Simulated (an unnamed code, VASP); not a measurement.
**One calculation of CaH, two programs**

INCAR

```
ALGO = Normal
EDIFF = 1E-6
EDIFFG = -0.04
ENCUT = 600
GGA = PE
IBRION = 2
ISIF = 3
ISMEAR = 0
LASPH = True
LCHARG = False
LREAL = False
LWAVE = False
NELM = 80
NSW = 90
PREC = Accurate
SIGMA = 0.1
```

Contents of KPOINTS:

```
k-points
0
Gamma
  6 6 4
```

POSCAR

```
CaH
1.0
    5.1984116780      0.0000000000      0.0000000000
   -2.5992058390      4.5019565725      0.0000000000
    0.0000000000      0.0000000000      4.1941730584
Ca H
3 3
Direct
    0.5000000000      0.0000000000      0.0000000000
    0.5000000000      0.5000000000      0.0000000000
    0.0000000000      0.5000000000      0.0000000000
    0.0000000000      0.0000000000      0.0000000000
    0.3333333333      0.6666666667      0.5000000000
    0.6666666667      0.3333333333      0.5000000000
```

Input for the unnamed code:

```yaml
crystal:
  lattice:
    - [5.198411678, 0.0, 0.0]
    - [-2.599205839, 4.5019565725, 0.0]
    - [0.0, 0.0, 4.1941730584]
  atoms:
    - { symbol: Ca, position: [0.5, 0.0, 0.0] }
    - { symbol: Ca, position: [0.5, 0.5, 0.0] }
    - { symbol: Ca, position: [0.0, 0.5, 0.0] }
    - { symbol: H, position: [0.0, 0.0, 0.0] }
    - { symbol: H, position: [0.3333333333, 0.6666666667, 0.5] }
    - { symbol: H, position: [0.6666666667, 0.3333333333, 0.5] }
basis:
  ecutwfc: 420
kpoints:
  mp_grid: { grid: [6, 6, 4] }
hamiltonian:
  xc: pbe
scf:
  occupations: { method: gaussian, width: 0.1 }
  lower_state_search: "off"
output:
  forces: true
  stress: true
  eigenvalues: true
relax:
  adjacent_minimum: "off"
  f_tol: 0.04
  max_steps: 70
  cell: { stress_tol: 0.4 }
```

Alike in both runs: task relaxation of cell and atoms; functional PBE; k mesh 6 × 6 × 4; occupations gaussian, width 0.1 eV; no spin polarisation.

|  | VASP | unnamed code |
| --- | --- | --- |
| version | VASP 6.6.1 | unnamed code |
| potentials or method | VASP PAW PBE potentials, release 64 (Ca_sv, H), cutoff 600 eV | scalar-relativistic, plane waves, PAW |
| valence electrons in the cell | 33 | 33 |

```csv
,VASP,unnamed code,unnamed code less VASP
"gap on the k mesh at the Fermi level, each at its own relaxed structure (eV)",none,none,-
relaxed volume (Å³/atom),20.63,20.67,+0.040
relaxed length of the cell vector where the two differ most in proportion (Å),3.389,3.374,-0.0149
```

A gap of «none» marks a metal or a gap that the smearing closes.

The k mesh is coarse, so the values compare programs but aren't converged. Noted on VASP's run: the volume moved by over 15 %.

Run times:

- unnamed code: 25 s of wall time on 1 thread of an Arm Neoverse V2, started by `dft run input.yaml --threads 1 --pin off --max-ram 2560MiB --backend cpu --events-out ev --progress --plain --runs-dir out`.

Each time is that of a single run on a host shared with other jobs, which can slow it. The unnamed code's time covers its whole relaxation, of 10 steps. The unnamed code was a development build.
